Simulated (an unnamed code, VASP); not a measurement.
**Two plane-wave programs on Na**

```
CELL_PARAMETERS angstrom
3.38795 0.00000 0.00000
0.00000 3.38795 0.00000
0.00000 0.00000 6.77590
ATOMIC_POSITIONS crystal
Na 0.91927 0.91385 0.00000
Na 0.08073 0.08615 0.50000
```

Change from the starting cell: mode 1 (-55.9 1/cm) frozen in, largest displacement -0.400 Å.

Alike in both runs: task single point; functional PBEsol; k mesh 18 × 18 × 10; occupations gaussian, width 0.15 eV; no spin polarisation.

```csv
,VASP,unnamed code
version,VASP 6.6.1,unnamed code
potentials or method,"VASP PAW PBE potentials, release 64 (Na_pv)","scalar-relativistic, plane waves, PAW"
plane-wave cutoff (eV),520,420
valence electrons in the cell,14,18
```

```tsv
	VASP	unnamed code	unnamed code less VASP
gap on the k mesh at the Fermi level (eV)	none	none	-
pressure (GPa)	-0.1	-0.1	+0.04
traceless stress, the component that is largest in VASP (GPa)	-0.45	-0.45	-0.001
rms of the force components (eV/Å)	0.048	0.047	-0.0006
```

VASP's potentials were made for PBE, not for PBEsol. Atom by atom the forces differ by 0.001 eV/Å (rms over components). A gap of «none» marks a metal or a gap that the smearing closes. VASP's potentials hold 14 valence electrons a cell and the unnamed code's 18, so a difference there can come from the potentials and not from the codes.
